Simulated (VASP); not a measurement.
# WCl (P6_3/mmc) in VASP: relaxation of cell and atoms with PBE

Aim: the relaxation of cell and atoms of WCl with PBE.

Program: VASP 6.6.1. These are calculated values, not measurements. Logs are shortened: lines on timing, memory, paths and dates and some standing lists are left out, and cuts for length are marked.

## Step 1: The cell of the first run

It takes space group P6_3/mmc (No. 194, hexagonal). Conventional cell: a = 3.768 Å, b = 3.768 Å, c = 6.289 Å, α = 90.00°, β = 90.00°, γ = 120.00°. W (site symmetry -3m) has 6 Cl at 2.68 Å and 2 W at 3.14 Å within 3.5 Å. Cl (site symmetry -6m2) has 6 W at 2.68 Å within 3.5 Å.

The cell was generated, and may not be a known phase.

## Step 2: Relaxation of cell and atoms, PBE

Input file INCAR:

```
PREC     = Accurate       # precision mode
ENCUT    = 500            # plane-wave cutoff, eV
EDIFF    = 1E-7           # SCF threshold, eV
ISMEAR   = 0              # smearing method
SIGMA    = 0.2            # smearing width, eV
LREAL    = F              # projectors in reciprocal space
LASPH    = T              # aspherical terms in the spheres
NELM     = 120            # most SCF steps
ALGO     = Normal         # electronic algorithm
ISIF     = 3              # what is computed and relaxed
LWAVE    = F              # write WAVECAR
LCHARG   = F              # write CHGCAR
GGA      = PE             # functional
IBRION   = 2              # ionic algorithm
NSW      = 36             # ionic steps
EDIFFG   = -0.08          # ionic threshold
GGA_COMPAT= F            
NELMIN   = 4
```

Input file KPOINTS:

```
regular mesh
0
Gamma
  6 6 3
```

Input file POSCAR:

```
WCl
1.0
    3.7684191800      0.0000000000      0.0000000000
   -1.8842095900      3.2635467400      0.0000000000
    0.0000000000      0.0000000000      6.2887136900
W Cl
2 2
Direct
    0.0000000000      0.0000000000      0.0000000000
    0.0000000000      0.0000000000      0.5000000000
    0.3333333300      0.6666666700      0.2500000000
    0.6666666700      0.3333333300      0.7500000000
```

Potentials or basis: VASP PAW PBE potentials, release 64 (W_sv, Cl).

Run with:

```bash
cat potpaw_PBE.64/W_sv/POTCAR potpaw_PBE.64/Cl/POTCAR > POTCAR
mpirun -np 1 vasp_std > vasp.out
```

OUTCAR:

```text
PREC = Accurate
   ENCUT = 500
   EDIFF = 1E-7
   ISMEAR = 0
   LREAL = F
   LASPH = T
   NELM = 120
   ISIF = 3
   GGA = PE
   IBRION = 2
   NSW = 36
   EDIFFG = -0.08
   NELMIN = 4

 ion  position               nearest neighbor table
   1  0.000  0.000  0.000-   3 2.68   4 2.68   3 2.68   4 2.68   4 2.68   3 2.68   2 3.14   2 3.14

   2  0.000  0.000  0.500-   3 2.68   4 2.68   3 2.68   4 2.68   4 2.68   3 2.68   1 3.14   1 3.14

   3  0.333  0.667  0.250-   1 2.68   2 2.68   1 2.68   2 2.68   1 2.68   2 2.68
   4  0.667  0.333  0.750-   1 2.68   2 2.68   1 2.68   2 2.68   1 2.68   2 2.68

  LATTYP: Found a hexagonal cell.
 ALAT       =     3.7684191800
 C/A-ratio  =     1.6687935682

  Lattice vectors:

 A1 = (   3.7684191800,   0.0000000000,   0.0000000000)
 A2 = (  -1.8842095900,   3.2635467400,   0.0000000000)
 A3 = (   0.0000000000,   0.0000000000,   6.2887136900)

Analysis of symmetry for initial positions (statically):
=====================================================================
 Subroutine PRICEL returns:
 Original cell was already a primitive cell.

 Routine SETGRP: Setting up the symmetry group for a
 hexagonal supercell.

 Subroutine GETGRP returns: Found 24 space group operations
 (whereof 12 operations were pure point group operations)
 out of a pool of 24 trial point group operations.

The static configuration has the point symmetry D_3d.
 The point group associated with its full space group is D_6h.

Analysis of symmetry for dynamics (positions and initial velocities):
=====================================================================
 Subroutine PRICEL returns:
 Original cell was already a primitive cell.

 Routine SETGRP: Setting up the symmetry group for a
 hexagonal supercell.

 Subroutine GETGRP returns: Found 24 space group operations
 (whereof 12 operations were pure point group operations)
 out of a pool of 24 trial point group operations.

The dynamic configuration has the point symmetry D_3d.
 The point group associated with its full space group is D_6h.

 Subroutine INISYM returns: Found 24 space group operations
 (whereof 12 operations are pure point group operations),
 and found     1 'primitive' translations

----------------------------------------------------------------------------------------

                                     Primitive cell

  volume of cell :      77.3412

  direct lattice vectors                    reciprocal lattice vectors
     3.768419180  0.000000000  0.000000000     0.265363260  0.153207550  0.000000000
    -1.884209590  3.263546740  0.000000000     0.000000000  0.306415100  0.000000000
     0.000000000  0.000000000  6.288713690     0.000000000  0.000000000  0.159015031

  length of vectors
     3.768419180  3.768419178  6.288713690     0.306415100  0.306415100  0.159015031

  position of ions in fractional coordinates (direct lattice)
     0.000000000  0.000000000  0.000000000
     0.000000000  0.000000000  0.500000000
     0.333333330  0.666666670  0.250000000
     0.666666670  0.333333330  0.750000000

  ion indices of the primitive-cell ions
   primitive index   ion index
                 1           1
                 2           2
                 3           3
                 4           4

----------------------------------------------------------------------------------------

 KPOINTS: regular mesh

Automatic generation of k-mesh.
 Grid dimensions read from file:
 generate k-points for:    6    6    3

 Generating k-lattice:

  Cartesian coordinates                     Fractional coordinates (reciprocal lattice)
     0.044227210  0.025534592  0.000000000     0.166666667  0.000000000  0.000000000
     0.000000000  0.051069183  0.000000000     0.000000000  0.166666667  0.000000000
     0.000000000  0.000000000  0.053005010     0.000000000  0.000000000  0.333333333

  Length of vectors
     0.051069183  0.051069183  0.053005010

  Shift w.r.t. Gamma in fractional coordinates (k-lattice)
     0.000000000  0.000000000  0.000000000

 Subroutine IBZKPT returns following result:
 ===========================================

 Found     14 irreducible k-points:

 Following reciprocal coordinates:
            Coordinates               Weight
  0.000000  0.000000  0.000000      1.000000
  0.166667  0.000000  0.000000      6.000000
  0.333333 -0.000000  0.000000      6.000000
  0.500000 -0.000000  0.000000      3.000000
  0.166667  0.166667  0.000000      6.000000
  0.333333  0.166667  0.000000     12.000000
  0.333333  0.333333  0.000000      2.000000
  0.000000  0.000000  0.333333      2.000000
  0.166667  0.000000  0.333333     12.000000
  0.333333 -0.000000  0.333333     12.000000
  0.500000 -0.000000  0.333333      6.000000
  0.166667  0.166667  0.333333     12.000000
  0.333333  0.166667  0.333333     24.000000
  0.333333  0.333333  0.333333      4.000000
   k-points           NKPTS =     14   k-points in BZ     NKDIM =     14   number of bands    NBANDS=     25
   number of dos      NEDOS =    301   number of ions     NIONS =      4
   total plane-waves  NPLWV =  37632
   dimension x,y,z NGX =    28 NGY =   28 NGZ =   48
   dimension x,y,z NGXF=    56 NGYF=   56 NGZF=   96
   ions per type =               2   2
   NGX,Y,Z   is equivalent  to a cutoff of  12.35, 12.35, 12.69 a.u.
   NGXF,Y,Z  is equivalent  to a cutoff of  24.70, 24.70, 25.38 a.u.
 SYSTEM =  unknown system
   PREC   = accura    normal or accurate (medium, high low for compatibility)
   ISTART =      0    job   : 0-new  1-cont  2-samecut
   ICHARG =      2    charge: 1-file 2-atom 10-const
   ISPIN  =      1    spin polarized calculation?
   LNONCOLLINEAR =      F non collinear calculations
   LSORBIT =      F    spin-orbit coupling
   LASPH  =      T    aspherical Exc in radial PAW
   ENCUT  =  500.0 eV  36.75 Ry    6.06 a.u.   6.87  6.87 11.47*2*pi/ulx,y,z
   NELM   =    120;   NELMIN=  4; NELMDL= -5     # of ELM steps
   EDIFF  = 0.1E-06   stopping-criterion for ELM
   LREAL  =      F    real-space projection
   EDIFFG = -.8E-01   stopping-criterion for IOM
   NSW    =     36    number of steps for IOM
   IBRION =      2    ionic relax: 0-MD 1-quasi-New 2-CG
   NFREE  =      1    steps in history (QN), initial steepest desc. (CG)
   ISIF   =      3    stress and relaxation
   ISYM   =      2    0-nonsym 1-usesym 2-fastsym
   POTIM  = 0.5000    time-step for ionic-motion
   TEBEG  =    0.0;   TEEND  =   0.0 temperature during run
   PSTRESS=    0.0 pullay stress
   NELECT =      42.0000    total number of electrons
   NUPDOWN=      -1.0000    fix difference up-down
   EMIN   =  10.00;   EMAX   =-10.00  energy-range for DOS
   EFERMI =   0.00;   METHOD = LEGACY
   ISMEAR =     0;   SIGMA  =   0.20  broadening in eV -4-tet -1-fermi 0-gaus
   EFERMI_NEDOS =   21; number of points for ismear=-14 and -15
   IALGO  =     38    algorithm
   IMIX   =      4    mixing-type and parameters
     AMIX     =   0.40;   BMIX     =  1.00
     AMIX_MAG =   1.60;   BMIX_MAG =  1.00
  volume/ion in A,a.u.               =      19.34       130.48
  Fermi-wavevector in a.u.,A,eV,Ry     =   1.335635  2.523983 24.271700  1.783920
  Thomas-Fermi vector in A             =   2.464323
   LORBIT       =      0    0 simple, 1 ext, 2 COOP (PROOUT), +10 PAW based schemes
   GGA     = PE    functional components
   LHFCALC =     F    Hartree Fock is set to
   AEXX    =    0.0000 exact exchange contribution
   IVDW    =     0    specifies the selected vdW correction
   LEPSILON=     F    determine dielectric tensor
   LRPA    =     F    only Hartree local field effects (RPA)
 conjugate gradient relaxation of ions
 non-spin polarized calculation
 Gauss-broadening in eV      SIGMA  =   0.20
  energy-cutoff  :      500.00
  volume of cell :       77.34
 maximum number of plane-waves:      1978
 NGX is ok and might be reduce to    28
   NGX = 13   NGY = 13   NGZ = 23

--------------------------------------- Ionic step        1  -------------------------------------------

 number of electron      42.0000009 magnetization

 Free energy of the ion-electron system (eV)
  ---------------------------------------------------
  ext. energy  EPLUGINS =         0.00000000
  ---------------------------------------------------
  free energy    TOTEN  =       -21.90247614 eV

  energy without entropy =      -21.76909859  energy(sigma->0) =      -21.83578736

------------------------ aborting loop because EDIFF is reached ----------------------------------------

  FORCE on cell =-STRESS in cart. coord.  units (eV):
  Direction    XX          YY          ZZ          XY          YZ          ZX
  --------------------------------------------------------------------------------------
  -------------------------------------------------------------------------------------
  Total       -6.8830456     -6.8830456     -7.8081688     -0.0000000     -0.0000000      0.0000000
  in kB     -142.5871412   -142.5871410   -161.7517203     -0.0000000     -0.0000000      0.0000000
  external PRESSURE =    -148.9753342 kB  Pullay stress =       0.0000000 kB
[... 95 lines left out ...]
  FREE ENERGIE OF THE ION-ELECTRON SYSTEM (eV)
  ---------------------------------------------------
  free  energy   TOTEN  =       -22.6111795161 eV

  energy  without entropy=      -22.4948310908  energy(sigma->0) =      -22.55300530

 E-fermi :  11.3228     XC(G=0): -12.7744

 val. band max:       11.2870240703   @ k =   0.1667   0.1667   0.3333
 cond. band min:      11.3323216566   @ k =   0.3333   0.1667   0.3333
 fundamental gap:      0.0452975862
 Fermi energy:        11.3227583022

 k-point     1 :       0.0000    0.0000    0.0000
  band No.  band energies     occupation
      1     -63.0891      2.00000
      2     -63.0889      2.00000
      3     -27.6493      2.00000
      4     -27.6209      2.00000
      5     -26.7898      2.00000
      6     -26.7898      2.00000
[... 381 lines left out ...]
     24      12.9931      0.00000
     25      13.9343      0.00000

[... ionic steps 4 to 29 ...]

--------------------------------------- Ionic step       30  -------------------------------------------

 number of electron      41.9999995 magnetization

------------------------ aborting loop because EDIFF is reached ----------------------------------------

  FORCE on cell =-STRESS in cart. coord.  units (eV):
  Direction    XX          YY          ZZ          XY          YZ          ZX
  --------------------------------------------------------------------------------------
  -------------------------------------------------------------------------------------
  Total        0.3715226      0.3715226      0.5356145      0.0000000      0.0000000     -0.0000000
  in kB        9.2764990      9.2764990     13.3736875      0.0000000      0.0000000     -0.0000000
  external PRESSURE =      10.6422285 kB  Pullay stress =       0.0000000 kB
[... 61 lines left out ...]
  energy  without entropy=      -25.2624847788  energy(sigma->0) =      -25.30673177

--------------------------------------- Ionic step       32  -------------------------------------------

 number of electron      41.9999983 magnetization

 Free energy of the ion-electron system (eV)
  ---------------------------------------------------
  ext. energy  EPLUGINS =         0.00000000
  ---------------------------------------------------
  free energy    TOTEN  =       -25.35176983 eV

  energy without entropy =      -25.26390131  energy(sigma->0) =      -25.30783557

 E-fermi :   9.7349     XC(G=0): -12.2718

 val. band max:        9.7067349783   @ k =   0.3333   0.1667   0.3333
 cond. band min:       9.7594904654   @ k =   0.1667   0.1667   0.0000
 fundamental gap:      0.0527554871
 Fermi energy:         9.7349495260

 k-point     1 :       0.0000    0.0000    0.0000
  band No.  band energies     occupation
      1     -64.7412      2.00000
      2     -64.7411      2.00000
      3     -29.2230      2.00000
      4     -29.2115      2.00000
      5     -28.4383      2.00000
      6     -28.4383      2.00000
[... 412 lines left out ...]
  FREE ENERGIE OF THE ION-ELECTRON SYSTEM (eV)
  ---------------------------------------------------
  free  energy   TOTEN  =       -25.3517698268 eV

  energy  without entropy=      -25.2639013111  energy(sigma->0) =      -25.30783557

 reached required accuracy - stopping structural energy minimisation
```

Wall time 8.9 min (1 thread of Intel Xeon 8481C, shared host); peak memory 0.22 GiB.

Results:

| Item | Value |
| --- | --- |
| Free energy | -25.3518 eV |
| Relaxed volume | 16.18 Å³/atom |
| Relaxed cell | a = 2.918 Å, b = 2.918 Å, c = 8.775 Å, α = 90.00°, β = 90.00°, γ = 120.00° |
| Space group after relaxing (to 0.1 Å) | P6_3/mmc (No. 194) |
| Energy gained by relaxing | 862.3 meV/atom |
| Ionic steps | 32 |
| Pressure after relaxing | -0.2 GPa |
| Band gap on the k mesh | zero (bands 21 and 22 overlap by 0.82 eV) |

Step by step:
```tsv
step	energy change (eV)	largest force (eV/Å)	pressure (GPa)	volume (Å³)
1	0.0000	0.0000	-14.90	77.34
2	-0.4927	0.0000	14.20	58.91
3	-0.7087	0.0000	-0.69	64.54
4	-0.7092	0.0000	-0.25	64.30
5	-0.7090	0.0000	0.21	64.05
6	-0.7508	0.0000	0.26	63.64
7	-0.9700	0.0000	1.14	62.28
8	-1.4811	0.0000	8.06	59.08
9	-1.4871	0.0000	52.68	51.10
10	-1.9223	0.0000	23.53	55.13
11	-1.8980	0.0000	36.23	53.12
12	-1.8669	0.0000	38.25	52.84
13	-1.8677	0.0000	38.31	52.84
14	-1.8702	0.0000	38.50	52.82
15	-1.8746	0.0000	38.92	52.79
16	-1.8810	0.0000	39.67	52.72
17	-1.8833	0.0000	41.31	52.58
18	-1.8929	0.0000	41.13	52.61
19	-1.9215	0.0000	40.60	52.71
20	-1.9776	0.0000	39.57	52.91
21	-2.0857	0.0000	37.52	53.31
22	-2.2871	0.0000	33.75	54.12
23	-2.6406	0.0000	26.96	55.73
24	-3.1609	0.0000	15.17	59.01
25	-3.4144	0.0000	-1.42	65.73
26	-3.4394	0.0000	1.67	64.17
27	-3.4393	0.0000	2.17	63.93
28	-3.4426	0.0000	1.92	63.98
29	-3.4475	0.0000	1.18	64.14
30	-3.4476	0.0000	1.06	64.17
31	-3.4485	0.0000	0.73	64.32
32	-3.4493	0.0000	-0.17	64.72
```

Final structure:
```yaml
crystal:
  lattice:
    - [2.91839, 0.00000, 0.00000]
    - [-1.45920, 2.52740, 0.00000]
    - [0.00000, 0.00000, 8.77479]
  atoms:
    - { symbol: W, position: [0.00000, 0.00000, 0.00000] }
    - { symbol: W, position: [0.00000, 0.00000, 0.50000] }
    - { symbol: Cl, position: [0.33333, 0.66667, 0.25000] }
    - { symbol: Cl, position: [0.66667, 0.33333, 0.75000] }
```

Caveat: the volume moved by over 15 % at a fixed basis, so the end points are rough; spin-orbit coupling is left out, which moves the levels of the heavy elements.

The gap in the log of VASP goes by the Fermi energy; the results here count the filled bands.